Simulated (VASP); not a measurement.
# AlRu (Cm) in VASP: single point with PBEsol

Aim: the single point of AlRu with PBEsol.

Program: VASP 6.6.1. These are calculated values, not measurements. Logs are shortened: lines on timing, memory, paths and dates and some standing lists are left out, and cuts for length are marked.

**1. The cell of the first run**

It takes space group Cm (No. 8, monoclinic). The conventional cell has a = 4.231 Å, b = 4.231 Å, c = 2.992 Å, α = 90.00°, β = 90.00°, γ = 90.00°. Al (site symmetry m) has 8 Ru at 2.17 to 3.01 Å and 6 Al at 2.99 Å within 3.1 Å. Within 3.1 Å of Ru (site symmetry m) lie 8 Al at 2.17 to 3.01 Å and 6 Ru at 2.99 Å.

**2. Single point, PBEsol (atom 1 (Al) moved by (-0.300, -0.300) A along [1 1 0] and z)**

Input file INCAR:

```
SYSTEM = AlRu
PREC = Accurate ; ENCUT = 520
EDIFF = 1E-6 ; ISMEAR = 0
SIGMA = 0.15 ; LREAL = .FALSE.
LASPH = .TRUE. ; NELM = 60
ALGO = Fast ; ISIF = 2
LWAVE = .FALSE. ; LCHARG = .FALSE.
GGA = PS ; NBANDS = 16
```

Input file KPOINTS:

```
Automatic mesh
0
G
  16 16 16
  0 0 0
```

Input file POSCAR:

```
AlRu
1.0
    2.9916000000      0.0000000000      0.0000000000
    0.0000000000      2.9916000000      0.0000000000
    0.0000000000      0.0000000000      2.9916000000
Al Ru
1 1
Direct
   -0.0709092239     -0.0709092239     -0.1002807862
    0.5000000000      0.5000000000      0.5000000000
```

Potentials or basis: VASP PAW PBE potentials, release 64 (Al, Ru_pv).

The run is started by

```sh
> cat potpaw_PBE.64/Al/POTCAR potpaw_PBE.64/Ru_pv/POTCAR > POTCAR
> mpirun -np 1 vasp_std > vasp.out
```

OUTCAR:

```text
SYSTEM = AlRu
   PREC = Accurate
   ENCUT = 520
   EDIFF = 1E-6
   ISMEAR = 0
   LREAL = .FALSE.
   LASPH = .TRUE.
   NELM = 60
   ISIF = 2
   GGA = PS

 ion  position               nearest neighbor table
   1  0.929  0.929  0.900-   2 2.17   2 2.45   2 2.45   2 2.55   2 2.70   2 2.79   2 2.79   2 3.01

   2  0.500  0.500  0.500-   1 2.17   1 2.45   1 2.45   1 2.55   1 2.70   1 2.79   1 2.79   1 3.01

  LATTYP: Found a simple cubic cell.
 ALAT       =     2.9916000000

  Lattice vectors:

 A1 = (   2.9916000000,   0.0000000000,   0.0000000000)
 A2 = (   0.0000000000,   2.9916000000,   0.0000000000)
 A3 = (   0.0000000000,   0.0000000000,   2.9916000000)

Analysis of symmetry for initial positions (statically):
=====================================================================
 Subroutine PRICEL returns:
 Original cell was already a primitive cell.

 Routine SETGRP: Setting up the symmetry group for a
 simple cubic supercell.

 Subroutine GETGRP returns: Found  2 space group operations
 (whereof  2 operations were pure point group operations)
 out of a pool of 48 trial point group operations.

The static configuration has the point symmetry C_1h.

Analysis of symmetry for dynamics (positions and initial velocities):
=====================================================================
 Subroutine PRICEL returns:
 Original cell was already a primitive cell.

 Routine SETGRP: Setting up the symmetry group for a
 simple cubic supercell.

 Subroutine GETGRP returns: Found  2 space group operations
 (whereof  2 operations were pure point group operations)
 out of a pool of 48 trial point group operations.

The dynamic configuration has the point symmetry C_1h.

 Subroutine INISYM returns: Found  2 space group operations
 (whereof  2 operations are pure point group operations),
 and found     1 'primitive' translations

----------------------------------------------------------------------------------------

                                     Primitive cell

  volume of cell :      26.7738

  direct lattice vectors                    reciprocal lattice vectors
     2.991600000  0.000000000  0.000000000     0.334269287  0.000000000  0.000000000
     0.000000000  2.991600000  0.000000000     0.000000000  0.334269287  0.000000000
     0.000000000  0.000000000  2.991600000     0.000000000  0.000000000  0.334269287

  length of vectors
     2.991600000  2.991600000  2.991600000     0.334269287  0.334269287  0.334269287

  position of ions in fractional coordinates (direct lattice)
     0.929090776  0.929090776  0.899719214
     0.500000000  0.500000000  0.500000000

  ion indices of the primitive-cell ions
   primitive index   ion index
                 1           1
                 2           2

----------------------------------------------------------------------------------------

 KPOINTS: Automatic mesh

Automatic generation of k-mesh.
 Grid dimensions read from file:
 generate k-points for:   16   16   16

 Generating k-lattice:

  Cartesian coordinates                     Fractional coordinates (reciprocal lattice)
     0.020891830  0.000000000  0.000000000     0.062500000  0.000000000  0.000000000
     0.000000000  0.020891830  0.000000000     0.000000000  0.062500000  0.000000000
     0.000000000  0.000000000  0.020891830     0.000000000  0.000000000  0.062500000

  Length of vectors
     0.020891830  0.020891830  0.020891830

  Shift w.r.t. Gamma in fractional coordinates (k-lattice)
     0.000000000  0.000000000  0.000000000

 Subroutine IBZKPT returns following result:
 ===========================================

 Found   1098 irreducible k-points:

 Following reciprocal coordinates:
            Coordinates               Weight
  0.000000  0.000000  0.000000      1.000000
  0.062500  0.000000  0.000000      4.000000
  0.000000  0.000000  0.062500      2.000000
  0.125000  0.000000  0.000000      4.000000
  0.000000  0.000000  0.125000      2.000000
  0.187500  0.000000  0.000000      4.000000
[... 16 lines left out ...]
  0.000000  0.125000  0.062500      4.000000
  0.062500  0.000000  0.125000      4.000000
 [... further k-points ...]
   k-points           NKPTS =   1098   k-points in BZ     NKDIM =   1098   number of bands    NBANDS=     16
   number of dos      NEDOS =    301   number of ions     NIONS =      2
   total plane-waves  NPLWV =  13824
   dimension x,y,z NGX =    24 NGY =   24 NGZ =   24
   dimension x,y,z NGXF=    48 NGYF=   48 NGZF=   48
   ions per type =               1   1
   NGX,Y,Z   is equivalent  to a cutoff of  13.34, 13.34, 13.34 a.u.
   NGXF,Y,Z  is equivalent  to a cutoff of  26.67, 26.67, 26.67 a.u.
 SYSTEM =  AlRu
   PREC   = accura    normal or accurate (medium, high low for compatibility)
   ISTART =      0    job   : 0-new  1-cont  2-samecut
   ICHARG =      2    charge: 1-file 2-atom 10-const
   ISPIN  =      1    spin polarized calculation?
   LNONCOLLINEAR =      F non collinear calculations
   LSORBIT =      F    spin-orbit coupling
   LASPH  =      T    aspherical Exc in radial PAW
   ENCUT  =  520.0 eV  38.22 Ry    6.18 a.u.   5.56  5.56  5.56*2*pi/ulx,y,z
   NELM   =     60;   NELMIN=  2; NELMDL= -5     # of ELM steps
   EDIFF  = 0.1E-05   stopping-criterion for ELM
   LREAL  =      F    real-space projection
   EDIFFG = 0.1E-04   stopping-criterion for IOM
   NSW    =      0    number of steps for IOM
   IBRION =     -1    ionic relax: 0-MD 1-quasi-New 2-CG
   NFREE  =      0    steps in history (QN), initial steepest desc. (CG)
   ISIF   =      2    stress and relaxation
   ISYM   =      2    0-nonsym 1-usesym 2-fastsym
   POTIM  = 0.5000    time-step for ionic-motion
   TEBEG  =    0.0;   TEEND  =   0.0 temperature during run
   PSTRESS=    0.0 pullay stress
   NELECT =      17.0000    total number of electrons
   NUPDOWN=      -1.0000    fix difference up-down
   EMIN   =  10.00;   EMAX   =-10.00  energy-range for DOS
   EFERMI =   0.00;   METHOD = LEGACY
   ISMEAR =     0;   SIGMA  =   0.15  broadening in eV -4-tet -1-fermi 0-gaus
   EFERMI_NEDOS =   21; number of points for ismear=-14 and -15
   IALGO  =     68    algorithm
   IMIX   =      4    mixing-type and parameters
     AMIX     =   0.40;   BMIX     =  1.00
     AMIX_MAG =   1.60;   BMIX_MAG =  1.00
  volume/ion in A,a.u.               =      13.39        90.34
  Fermi-wavevector in a.u.,A,eV,Ry     =   1.407087  2.659009 26.938090  1.979894
  Thomas-Fermi vector in A             =   2.529382
   LORBIT       =      0    0 simple, 1 ext, 2 COOP (PROOUT), +10 PAW based schemes
   GGA     = PS    functional components
   LHFCALC =     F    Hartree Fock is set to
   AEXX    =    0.0000 exact exchange contribution
   IVDW    =     0    specifies the selected vdW correction
   LEPSILON=     F    determine dielectric tensor
   LRPA    =     F    only Hartree local field effects (RPA)
 non-spin polarized calculation
 RMM-DIIS sequential band-by-band and
 Gauss-broadening in eV      SIGMA  =   0.15
  energy-cutoff  :      520.00
  volume of cell :       26.77
 maximum number of plane-waves:       739
 NGX is ok and might be reduce to    24

 number of electron      16.9999995 magnetization

 Free energy of the ion-electron system (eV)
  ---------------------------------------------------
  ext. energy  EPLUGINS =         0.00000000
  ---------------------------------------------------
  free energy    TOTEN  =       -14.70816240 eV

  energy without entropy =      -14.68891465  energy(sigma->0) =      -14.69853853

 E-fermi :  10.5091     XC(G=0): -12.6330

 val. band max:       10.5073177288   @ k =  -0.3125   0.0000   0.1250
 cond. band min:      10.5091934055   @ k =   0.0625   0.4375   0.1250
 fundamental gap:      0.0018756768
 Fermi energy:        10.5090695404

 k-point     1 :       0.0000    0.0000    0.0000
  band No.  band energies     occupation
      1     -31.1849      2.00000
      2     -31.1258      2.00000
      3     -31.1128      2.00000
      4       0.9726      2.00000
      5       6.7641      2.00000
      6       6.8105      2.00000
[... 8 lines left out ...]
     15      22.7123      0.00000
     16      24.6038      0.00000

 k-point     2 :       0.0625    0.0000    0.0000
  band No.  band energies     occupation
      1     -31.1877      2.00000
      2     -31.1296      2.00000
      3     -31.1130      2.00000
      4       1.0482      2.00000
      5       6.7930      2.00000
      6       6.8375      2.00000
[... 8 lines left out ...]
     15      22.7136      0.00000
     16      24.8561      0.00000

 k-point     3 :       0.0000    0.0000    0.0625
  band No.  band energies     occupation
      1     -31.1870      2.00000
      2     -31.1251      2.00000
      3     -31.1183      2.00000
      4       1.0472      2.00000
      5       6.7885      2.00000
      6       6.8404      2.00000
[... 8 lines left out ...]
     15      22.7134      0.00000
     16      24.8221      0.00000

 k-point     4 :       0.1250    0.0000    0.0000
  band No.  band energies     occupation
      1     -31.1995      2.00000
      2     -31.1386      2.00000
      3     -31.1119      2.00000
      4       1.2722      2.00000
      5       6.8674      2.00000
      6       6.9128      2.00000
[... 8 lines left out ...]
     15      22.7217      0.00000
     16      25.6426      0.00000

 k-point     5 :       0.0000    0.0000    0.1250
  band No.  band energies     occupation
      1     -31.1959      2.00000
      2     -31.1307      2.00000
      3     -31.1231      2.00000
      4       1.2683      2.00000
      5       6.8591      2.00000
      6       6.9147      2.00000
[... 8 lines left out ...]
     15      22.7286      0.00000
     16      25.5363      0.00000

 k-point     6 :       0.1875    0.0000    0.0000
  band No.  band energies     occupation
      1     -31.2253      2.00000
      2     -31.1447      2.00000
      3     -31.1093      2.00000
      4       1.6360      2.00000
      5       6.9512      2.00000
      6       7.0168      2.00000
[... 8 lines left out ...]
     15      22.8673      0.00000
     16      26.7954      0.00000

 k-point     7 :       0.0000    0.0000    0.1875
  band No.  band energies     occupation
      1     -31.2177      2.00000
      2     -31.1408      2.00000
      3     -31.1201      2.00000
      4       1.6274      2.00000
      5       6.9683      2.00000
      6       6.9855      2.00000
[... 8 lines left out ...]
     15      23.0456      0.00000
     16      26.6477      0.00000

 k-point     8 :       0.2500    0.0000    0.0000
  band No.  band energies     occupation
      1     -31.2618      2.00000
      2     -31.1459      2.00000
      3     -31.1058      2.00000
      4       2.1261      2.00000
      5       6.9524      2.00000
      6       7.1460      2.00000
[... 8 lines left out ...]
     15      23.0367      0.00000
     16      26.9400      0.00000

 k-point     9 :       0.0000    0.0000    0.2500
  band No.  band energies     occupation
      1     -31.2515      2.00000
      2     -31.1443      2.00000
      3     -31.1166      2.00000
      4       2.1109      2.00000
      5       6.9712      2.00000
      6       7.1031      2.00000
[... 8 lines left out ...]
     15      23.2649      0.00000
     16      26.8410      0.00000
[... 172 lines left out ...]
 k-point    19 :       0.0000    0.0625    0.0625
  band No.  band energies     occupation
      1     -31.1898      2.00000
      2     -31.1291      2.00000
      3     -31.1183      2.00000
      4       1.1228      2.00000
      5       6.8181      2.00000
      6       6.8681      2.00000
[... 8 lines left out ...]
     15      22.7138      0.00000
     16      25.0092      0.00000

 k-point    20 :      -0.0625    0.0625    0.0000
  band No.  band energies     occupation
      1     -31.1899      2.00000
      2     -31.1337      2.00000
      3     -31.1137      2.00000
      4       1.1232      2.00000
      5       6.8248      2.00000
      6       6.8621      2.00000
[... 8 lines left out ...]
     15      22.7142      0.00000
     16      25.0940      0.00000

 k-point    21 :      -0.0625    0.0000    0.0625
  band No.  band energies     occupation
      1     -31.1893      2.00000
      2     -31.1294      2.00000
      3     -31.1185      2.00000
      4       1.1221      2.00000
      5       6.8160      2.00000
      6       6.8690      2.00000
[... 8 lines left out ...]
     15      22.7141      0.00000
     16      25.0698      0.00000

 k-point    22 :       0.1250    0.0625    0.0000
  band No.  band energies     occupation
      1     -31.2012      2.00000
      2     -31.1422      2.00000
      3     -31.1135      2.00000
      4       1.3467      2.00000
      5       6.9030      2.00000
      6       6.9377      2.00000
[... 8 lines left out ...]
     15      22.7408      0.00000
     16      25.6591      0.00000

 k-point    23 :       0.0000    0.1250    0.0625
  band No.  band energies     occupation
      1     -31.2009      2.00000
      2     -31.1391      2.00000
      3     -31.1168      2.00000
      4       1.3459      2.00000
      5       6.8922      2.00000
      6       6.9472      2.00000
[... 8 lines left out ...]
     15      22.7312      0.00000
     16      25.6305      0.00000

 k-point    24 :       0.0625    0.0000    0.1250
  band No.  band energies     occupation
      1     -31.1980      2.00000
      2     -31.1331      2.00000
      3     -31.1254      2.00000
      4       1.3430      2.00000
      5       6.8889      2.00000
      6       6.9457      2.00000
[... 8 lines left out ...]
     15      22.7858      0.00000
     16      25.5444      0.00000

 [... further k-points ...]

------------------------ aborting loop because EDIFF is reached ----------------------------------------

  FORCE on cell =-STRESS in cart. coord.  units (eV):
  Direction    XX          YY          ZZ          XY          YZ          ZX
  --------------------------------------------------------------------------------------
  -------------------------------------------------------------------------------------
  Total        2.1692154      2.1692154      1.4537099      1.5485571      1.8928225      1.8928226
  in kB      129.8083670    129.8083670     86.9916872     92.6674540    113.2686936    113.2686995
  external PRESSURE =     115.5361404 kB  Pullay stress =       0.0000000 kB

 VOLUME and BASIS-vectors are now :
 -----------------------------------------------------------------------------
  energy-cutoff  :      520.00
  volume of cell :       26.77
      direct lattice vectors                 reciprocal lattice vectors
     2.991600000  0.000000000  0.000000000     0.334269287  0.000000000  0.000000000
     0.000000000  2.991600000  0.000000000     0.000000000  0.334269287  0.000000000
     0.000000000  0.000000000  2.991600000     0.000000000  0.000000000  0.334269287

 POSITION                                       TOTAL-FORCE (eV/Angst)
 -----------------------------------------------------------------------------------
      2.77947      2.77947      2.69160         2.393710      2.393710      2.964353
      1.49580      1.49580      1.49580        -2.393710     -2.393710     -2.964353
 -----------------------------------------------------------------------------------
    total drift:                                0.000425      0.000425      0.000541

  FREE ENERGIE OF THE ION-ELECTRON SYSTEM (eV)
  ---------------------------------------------------
  free  energy   TOTEN  =       -14.7081624039 eV

  energy  without entropy=      -14.6889146507  energy(sigma->0) =      -14.69853853
```

It took 2.4 min on 1 thread of Intel Xeon 6975P-C (Granite Rapids), shared host; peak memory 0.52 GiB.

Results:

```yaml
Free_energy: -14.7082 eV
Pressure: 11.6 GPa
Largest_force: 4.500 eV/Å
Band_gap_on_the_k_mesh: zero (an odd number of electrons rules out a gap without spin polarisation)
```

Forces in eV/Å, atoms in the order of the input:
```
Al   2.394  2.394  2.964
Ru  -2.394 -2.394 -2.964
```

Stress tensor (GPa, compression positive):
```
12.98  9.27 11.33
 9.27 12.98 11.33
11.33 11.33  8.70
```

Caveat: the cell differs from its parent crystal (atom 1 (Al) moved by (-0.300, -0.300) A along [1 1 0] and z); the cell stands under pressure; the PAW data sets were made with another functional, which shifts forces and pressure a little.
